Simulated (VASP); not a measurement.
# In2Te2PtS2 (an interface model) in VASP: single point with revPBE+D3(BJ)

Aim: the single point of In2Te2PtS2 (an interface model) with revPBE+D3(BJ).

Program: VASP 6.6.1. These are calculated values, not measurements. Logs are shortened: lines on timing, memory, paths and dates and some standing lists are left out, and cuts for length are marked.

## Step 1: The cell of the first run

The cell holds layers of an interface, 7 atoms: a = 3.910 Å, b = 3.910 Å, c = 26.180 Å, α = 90.00°, β = 90.00°, γ = 120.00°.

## Step 2: Single point, revPBE+D3(BJ)

Contents of INCAR:

```
SYSTEM = In2Te2PtS2
  ALGO = Normal
  DIPOL = 0.5 0.5 0.497
  EDIFF = 1E-6
  ENCUT = 400
  GGA = RE
  GGA_COMPAT = .FALSE.
  IDIPOL = 3
  ISIF = 2
  ISMEAR = 0
  IVDW = 12
  LASPH = .TRUE.
  LCHARG = .FALSE.
  LDIPOL = .TRUE.
  LREAL = .FALSE.
  LWAVE = .FALSE.
  NBANDS = 39
  NELM = 120
  NELMDL = -8
  PREC = Accurate
  SIGMA = 0.04
```

Contents of KPOINTS:

```
k-points
0
G
  12 12 1
  0 0 0
```

Contents of POSCAR:

```
In2Te2PtS2
1.0
    3.9098825650      0.0000000000      0.0000000000
   -1.9549412825      3.3860576271      0.0000000000
    0.0000000000      0.0000000000     26.1800000000
Te Pt S In
2 1 2 2
Direct
    0.3333333333      0.6666666667      0.2910080651
    0.6666666667      0.3333333333      0.4009568102
    0.0000000000      0.0000000000      0.3463850204
    0.0000000000      0.0000000000      0.5107481310
    0.0000000000      0.0000000000      0.7078328254
    0.6666666667      0.3333333333      0.5558205435
    0.6666666667      0.3333333333      0.6628024623
```

Potentials or basis: VASP PAW PBE potentials, release 64 (Te, Pt, S, In_d).

On the command line:

```
$ cat potpaw_PBE.64/Te/POTCAR potpaw_PBE.64/Pt/POTCAR potpaw_PBE.64/S/POTCAR potpaw_PBE.64/In_d/POTCAR > POTCAR
$ mpirun -np 1 vasp_std > vasp.out
```

OUTCAR:

```text
SYSTEM = In2Te2PtS2
   EDIFF = 1E-6
   ENCUT = 400
   GGA = RE
   ISIF = 2
   ISMEAR = 0
   IVDW = 12
   LASPH = .TRUE.
   LREAL = .FALSE.
   NELM = 120
   NELMDL = -8
   PREC = Accurate
 IVDW          = 12

 ion  position               nearest neighbor table
   1  0.333  0.667  0.291-   3 2.68   3 2.68   3 2.68   2 3.66   2 3.66   2 3.66
   2  0.667  0.333  0.401-   3 2.67   3 2.67   3 2.67   1 3.66   1 3.66   1 3.66
   3  0.000  0.000  0.346-   2 2.67   2 2.67   2 2.67   1 2.68   1 2.68   1 2.68
   4  0.000  0.000  0.511-   6 2.55   6 2.55   6 2.55
   5  0.000  0.000  0.708-   7 2.55   7 2.55   7 2.55
   6  0.667  0.333  0.556-   4 2.55   4 2.55   4 2.55   7 2.80
   7  0.667  0.333  0.663-   5 2.55   5 2.55   5 2.55   6 2.80

  LATTYP: Found a hexagonal cell.
 ALAT       =     3.9098825650
 C/A-ratio  =     6.6958532807

  Lattice vectors:

 A1 = (   3.9098825650,   0.0000000000,   0.0000000000)
 A2 = (  -1.9549412825,   3.3860576271,   0.0000000000)
 A3 = (   0.0000000000,   0.0000000000,  26.1800000000)

Analysis of symmetry for initial positions (statically):
=====================================================================
 Subroutine PRICEL returns:
 Original cell was already a primitive cell.

 Routine SETGRP: Setting up the symmetry group for a
 hexagonal supercell.

 Subroutine GETGRP returns: Found  6 space group operations
 (whereof  6 operations were pure point group operations)
 out of a pool of 24 trial point group operations.

The static configuration has the point symmetry C_3v.

Analysis of symmetry for dynamics (positions and initial velocities):
=====================================================================
 Subroutine PRICEL returns:
 Original cell was already a primitive cell.

 Routine SETGRP: Setting up the symmetry group for a
 hexagonal supercell.

 Subroutine GETGRP returns: Found  6 space group operations
 (whereof  6 operations were pure point group operations)
 out of a pool of 24 trial point group operations.

The dynamic configuration has the point symmetry C_3v.

 Subroutine INISYM returns: Found  6 space group operations
 (whereof  6 operations are pure point group operations),
 and found     1 'primitive' translations

----------------------------------------------------------------------------------------

                                     Primitive cell

  volume of cell :     346.5993

  direct lattice vectors                    reciprocal lattice vectors
     3.909882565  0.000000000  0.000000000     0.255762157  0.147664350  0.000000000
    -1.954941283  3.386057627  0.000000000     0.000000000  0.295328701  0.000000000
     0.000000000  0.000000000 26.180000000     0.000000000  0.000000000  0.038197097

  length of vectors
     3.909882565  3.909882565 26.180000000     0.295328701  0.295328701  0.038197097

  position of ions in fractional coordinates (direct lattice)
     0.333333333  0.666666667  0.291008065
     0.666666667  0.333333333  0.400956810
     0.000000000  0.000000000  0.346385020
     0.000000000  0.000000000  0.510748131
     0.000000000  0.000000000  0.707832825
     0.666666667  0.333333333  0.555820543
     0.666666667  0.333333333  0.662802462

  ion indices of the primitive-cell ions
   primitive index   ion index
                 1           1
                 2           2
                 3           3
                 4           4
                 5           5
                 6           6
                 7           7

----------------------------------------------------------------------------------------

 KPOINTS: k-points

Automatic generation of k-mesh.
 Grid dimensions read from file:
 generate k-points for:   12   12    1

 Generating k-lattice:

  Cartesian coordinates                     Fractional coordinates (reciprocal lattice)
     0.021313513  0.012305363  0.000000000     0.083333333 -0.000000000  0.000000000
     0.000000000  0.024610725  0.000000000     0.000000000  0.083333333  0.000000000
     0.000000000  0.000000000  0.038197097     0.000000000  0.000000000  1.000000000

  Length of vectors
     0.024610725  0.024610725  0.038197097

  Shift w.r.t. Gamma in fractional coordinates (k-lattice)
     0.000000000  0.000000000  0.000000000

 Subroutine IBZKPT returns following result:
 ===========================================

 Found     19 irreducible k-points:

 Following reciprocal coordinates:
            Coordinates               Weight
  0.000000  0.000000  0.000000      1.000000
  0.083333  0.000000  0.000000      6.000000
  0.166667  0.000000  0.000000      6.000000
  0.250000 -0.000000  0.000000      6.000000
  0.333333 -0.000000  0.000000      6.000000
  0.416667 -0.000000  0.000000      6.000000
[... 11 lines left out ...]
  0.333333  0.250000  0.000000     12.000000
  0.333333  0.333333  0.000000      2.000000
   k-points           NKPTS =     19   k-points in BZ     NKDIM =     19   number of bands    NBANDS=     39
   number of dos      NEDOS =    301   number of ions     NIONS =      7
   total plane-waves  NPLWV = 141120
   dimension x,y,z NGX =    28 NGY =   28 NGZ =  180
   dimension x,y,z NGXF=    56 NGYF=   56 NGZF=  360
   ions per type =               2   1   2   2
   NGX,Y,Z   is equivalent  to a cutoff of  11.91, 11.91, 11.43 a.u.
   NGXF,Y,Z  is equivalent  to a cutoff of  23.81, 23.81, 22.86 a.u.
 SYSTEM =  In2Te2PtS2
   PREC   = accura    normal or accurate (medium, high low for compatibility)
   ISTART =      0    job   : 0-new  1-cont  2-samecut
   ICHARG =      2    charge: 1-file 2-atom 10-const
   ISPIN  =      1    spin polarized calculation?
   LNONCOLLINEAR =      F non collinear calculations
   LSORBIT =      F    spin-orbit coupling
   LASPH  =      T    aspherical Exc in radial PAW
   ENCUT  =  400.0 eV  29.40 Ry    5.42 a.u.   6.38  6.38 42.69*2*pi/ulx,y,z
   NELM   =    120;   NELMIN=  2; NELMDL= -8     # of ELM steps
   EDIFF  = 0.1E-05   stopping-criterion for ELM
   LREAL  =      F    real-space projection
   EDIFFG = 0.1E-04   stopping-criterion for IOM
   NSW    =      0    number of steps for IOM
   IBRION =     -1    ionic relax: 0-MD 1-quasi-New 2-CG
   NFREE  =      0    steps in history (QN), initial steepest desc. (CG)
   ISIF   =      2    stress and relaxation
   ISYM   =      2    0-nonsym 1-usesym 2-fastsym
   POTIM  = 0.5000    time-step for ionic-motion
   TEBEG  =    0.0;   TEEND  =   0.0 temperature during run
   PSTRESS=    0.0 pullay stress
   NELECT =      60.0000    total number of electrons
   NUPDOWN=      -1.0000    fix difference up-down
   EMIN   =  10.00;   EMAX   =-10.00  energy-range for DOS
   EFERMI =   0.00;   METHOD = LEGACY
   ISMEAR =     0;   SIGMA  =   0.04  broadening in eV -4-tet -1-fermi 0-gaus
   EFERMI_NEDOS =   21; number of points for ismear=-14 and -15
   IALGO  =     38    algorithm
   IMIX   =      4    mixing-type and parameters
     AMIX     =   0.40;   BMIX     =  1.00
     AMIX_MAG =   1.60;   BMIX_MAG =  1.00
  volume/ion in A,a.u.               =      49.51       334.14
  Fermi-wavevector in a.u.,A,eV,Ry     =   0.912395  1.724176 11.326358  0.832464
  Thomas-Fermi vector in A             =   2.036785
   LORBIT       =      0    0 simple, 1 ext, 2 COOP (PROOUT), +10 PAW based schemes
   GGA     = RE    functional components
   LHFCALC =     F    Hartree Fock is set to
   AEXX    =    0.0000 exact exchange contribution
   IVDW    =    12    specifies the selected vdW correction
   LEPSILON=     F    determine dielectric tensor
   LRPA    =     F    only Hartree local field effects (RPA)
 non-spin polarized calculation
 Gauss-broadening in eV      SIGMA  =   0.04
  energy-cutoff  :      400.00
  volume of cell :      346.60
 maximum number of plane-waves:      6345
 NGX is ok and might be reduce to    28
   NGX = 13   NGY = 13   NGZ = 85

 dipolmoment           0.000000      0.000000     -0.004939 electrons x Angstroem

 number of electron      60.0000006 magnetization

 dipolmoment           0.000000      0.000000      0.020166 electrons x Angstroem

 Free energy of the ion-electron system (eV)
  ---------------------------------------------------
  ext. energy  EPLUGINS =         0.00000000
  ---------------------------------------------------
  free energy    TOTEN  =       -26.60198654 eV

  energy without entropy =      -26.60198654  energy(sigma->0) =      -26.60198654

 E-fermi :   1.4825     XC(G=0):  -5.4384

 val. band max:        1.3025361949   @ k =   0.0000   0.0000   0.0000
 cond. band min:       1.7788333927   @ k =   0.2500   0.2500   0.0000
 fundamental gap:      0.4762971978
 Fermi energy:         1.4825130575

 k-point     1 :       0.0000    0.0000    0.0000
  band No.  band energies     occupation
      1     -14.2916      2.00000
      2     -14.1096      2.00000
      3     -14.1096      2.00000
      4     -14.0249      2.00000
      5     -14.0249      2.00000
      6     -13.9834      2.00000
[... 31 lines left out ...]
     38       5.5177      0.00000
     39       5.6798      0.00000

 k-point     2 :       0.0833    0.0000    0.0000
  band No.  band energies     occupation
      1     -14.2932      2.00000
      2     -14.1350      2.00000
      3     -14.1062      2.00000
      4     -14.0515      2.00000
      5     -14.0211      2.00000
      6     -13.9958      2.00000
[... 31 lines left out ...]
     38       5.6410      0.00000
     39       5.9555      0.00000

 k-point     3 :       0.1667    0.0000    0.0000
  band No.  band energies     occupation
      1     -14.3068      2.00000
      2     -14.1851      2.00000
      3     -14.1219      2.00000
      4     -14.0989      2.00000
      5     -14.0099      2.00000
      6     -14.0074      2.00000
[... 31 lines left out ...]
     38       5.5370      0.00000
     39       5.9168      0.00000

 k-point     4 :       0.2500   -0.0000    0.0000
  band No.  band energies     occupation
      1     -14.3503      2.00000
      2     -14.2215      2.00000
      3     -14.1897      2.00000
      4     -14.0929      2.00000
      5     -14.0174      2.00000
      6     -13.9920      2.00000
[... 31 lines left out ...]
     38       5.4488      0.00000
     39       5.9782      0.00000
[... 544 lines left out ...]
     38       5.7796      0.00000
     39       6.4603      0.00000

 k-point    18 :       0.3333    0.2500    0.0000
  band No.  band energies     occupation
      1     -14.4534      2.00000
      2     -14.3308      2.00000
      3     -14.1993      2.00000
      4     -14.1138      2.00000
      5     -14.0089      2.00000
      6     -13.9722      2.00000
[... 31 lines left out ...]
     38       5.8807      0.00000
     39       6.8305      0.00000

 k-point    19 :       0.3333    0.3333    0.0000
  band No.  band energies     occupation
      1     -14.4559      2.00000
      2     -14.3343      2.00000
      3     -14.1984      2.00000
      4     -14.1178      2.00000
      5     -14.0009      2.00000
      6     -13.9785      2.00000
[... 31 lines left out ...]
     38       6.2070      0.00000
     39       7.2266      0.00000

------------------------ aborting loop because EDIFF is reached ----------------------------------------

 vacuum level on the upper side and lower side of the slab       (xc-potential included)        -0.112        -0.381

 Edisp (eV)   -4.35301

 E8    (eV) :    -3.1301

  FORCE on cell =-STRESS in cart. coord.  units (eV):
  Direction    XX          YY          ZZ          XY          YZ          ZX
  --------------------------------------------------------------------------------------
  -------------------------------------------------------------------------------------
  Total       0.04398     0.04398    -0.16135     0.00000     0.00000     0.00000
  in kB       0.20328     0.20328    -0.74587     0.00000     0.00000     0.00000
  external pressure =       -0.11 kB  Pullay stress =        0.00 kB

 VOLUME and BASIS-vectors are now :
 -----------------------------------------------------------------------------
  energy-cutoff  :      400.00
  volume of cell :      346.60
      direct lattice vectors                 reciprocal lattice vectors
     3.909882565  0.000000000  0.000000000     0.255762157  0.147664350  0.000000000
    -1.954941283  3.386057627  0.000000000     0.000000000  0.295328701  0.000000000
     0.000000000  0.000000000 26.180000000     0.000000000  0.000000000  0.038197097

 POSITION                                       TOTAL-FORCE (eV/Angst)
 -----------------------------------------------------------------------------------
     -0.00000      2.25737      7.61859        -0.000000      0.000000      0.025976
      1.95494      1.12869     10.49705        -0.000000     -0.000000     -0.023605
      0.00000      0.00000      9.06836        -0.000000      0.000000     -0.001689
      0.00000      0.00000     13.37139        -0.000000      0.000000     -0.003197
      0.00000      0.00000     18.53106        -0.000000      0.000000      0.004055
      1.95494      1.12869     14.55138         0.000000      0.000000      0.004710
      1.95494      1.12869     17.35217         0.000000      0.000000     -0.006250
 -----------------------------------------------------------------------------------
    total drift:                               -0.000001     -0.000000     -0.000301

  FREE ENERGIE OF THE ION-ELECTRON SYSTEM (eV)
  ---------------------------------------------------
  free  energy   TOTEN  =       -30.9549964134 eV

  energy  without entropy=      -30.9549964134  energy(sigma->0) =      -30.95499641

 vacuum level on the upper side and lower side of the slab         5.827         5.562
```

Run time: 7.2 min. Hardware: 1 thread of Intel Xeon (Emerald Rapids), shared host; peak memory 0.48 GiB.

Results:

```yaml
Free_energy: -30.9550 eV
Largest_force: 0.026 eV/Å
Band_gap_on_the_k_mesh: 0.48 eV (least direct gap 0.53 eV)
Dispersion_energy_per_atom: -0.622 eV
```

Forces on the atoms (eV/Å):
```
Te   0.000  0.000  0.026
Te   0.000  0.000 -0.024
Pt   0.000  0.000 -0.002
S    0.000  0.000 -0.003
S    0.000  0.000  0.004
In   0.000  0.000  0.005
In   0.000  0.000 -0.006
```

Caveat: the PAW data sets were made with another functional, which shifts forces and pressure a little; spin-orbit coupling is left out, which moves the levels of the heavy elements.
